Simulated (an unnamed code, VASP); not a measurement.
Pd: VASP beside the unnamed code

POSCAR

```
Pd
1.0
   -1.5125912914      1.5125912914      1.5125912914
    1.5125912914     -1.5125912914      1.5125912914
    1.5125912914      1.5125912914     -1.5125912914
Pd
1
Direct
    0.0000000000      0.0000000000      0.0000000000
```

Contents of INCAR.step1:

```
PREC = Accurate
ENCUT = 520
ISMEAR = -1
SIGMA = 0.05
LREAL = False
LASPH = True
NELM = 150
ISPIN = 2
MAGMOM = 0.5
LMAXMIX = 4
NBANDS = 15
GGA = PE
ALGO = Normal
EDIFF = 1E-4
LWAVE = True
LCHARG = False
```

The input INCAR.step2:

```
PREC = Accurate
ENCUT = 520
EDIFF = 1E-7
ISMEAR = -1
SIGMA = 0.05
LREAL = False
LASPH = True
NELM = 150
ALGO = Normal
ISIF = 2
LWAVE = False
LCHARG = False
ISPIN = 2
MAGMOM = 0.5
LORBIT = 11
LMAXMIX = 4
METAGGA = R2SCAN
LMIXTAU = True
NBANDS = 15
ISTART = 1
```

Contents of KPOINTS:

```
Automatic mesh
0
Gamma
  16 16 16
```

Input for the unnamed code:

```yaml
crystal:
  lattice:
    - [-1.5125912914, 1.5125912914, 1.5125912914]
    - [1.5125912914, -1.5125912914, 1.5125912914]
    - [1.5125912914, 1.5125912914, -1.5125912914]
  atoms:
    - { symbol: Pd, position: [0.0, 0.0, 0.0], spin: 0.5 }
hamiltonian:
  xc: r2scan
  pseudopotentials:
    kind: paw
    paw:
      Pd: "pseudopotentials/Pd.paw"
basis:
  ecutwfc: 500
  fft_grid_basis: typed
kpoints:
  mp_grid: { grid: [16, 16, 16], shift: [0, 0, 0] }
magnetization:
  spin_polarized: true
scf:
  occupations: { method: fermi_dirac, width: 0.05 }
  lower_state_search: "off"
output:
  stress: true
```

Alike in both runs: task single point; functional r2SCAN; k mesh 16 × 16 × 16; occupations fermi-dirac, width 0.05 eV; collinear spin.

```csv
,VASP,unnamed code
version,VASP 6.6.1,unnamed code
potentials or method,"VASP PAW PBE potentials, release 64 (Pd)","plane waves (500 eV) with PAW, scalar-relativistic"
plane-wave cutoff (eV),520,500
valence electrons in the cell,10,18
```

```csv
,VASP,unnamed code,unnamed code less VASP
pressure (GPa),20.0,18.9,-1.12
net moment per atom (μB),0.00,0.00,0.000
```

VASP's potentials were made for PBE, not for r2SCAN. VASP's potentials hold 10 valence electrons a cell and the unnamed code's 18, so a difference there can come from the potentials and not from the codes. The unnamed code's warnings: seeded moment not kept, stability check not made.

Time and hardware:

|  | VASP | unnamed code |
| --- | --- | --- |
| wall time | not given | 21 s |
| run on | 1 core | 1 thread |
| processor | AMD EPYC 9R45 (Zen 5) | Intel Xeon Platinum 8259CL (Skylake/Cascade Lake) |
| launch command | `mpirun -np 1 vasp_std > vasp.out` | `dft run input.yaml --threads 1 --pin off --max-ram 3584MiB --backend cpu --events-out ev --progress --plain --runs-dir out` |

Each run was timed once on a host shared with other jobs, which can slow it. A run may also have computed things that aren't shown. The unnamed code was a development build.
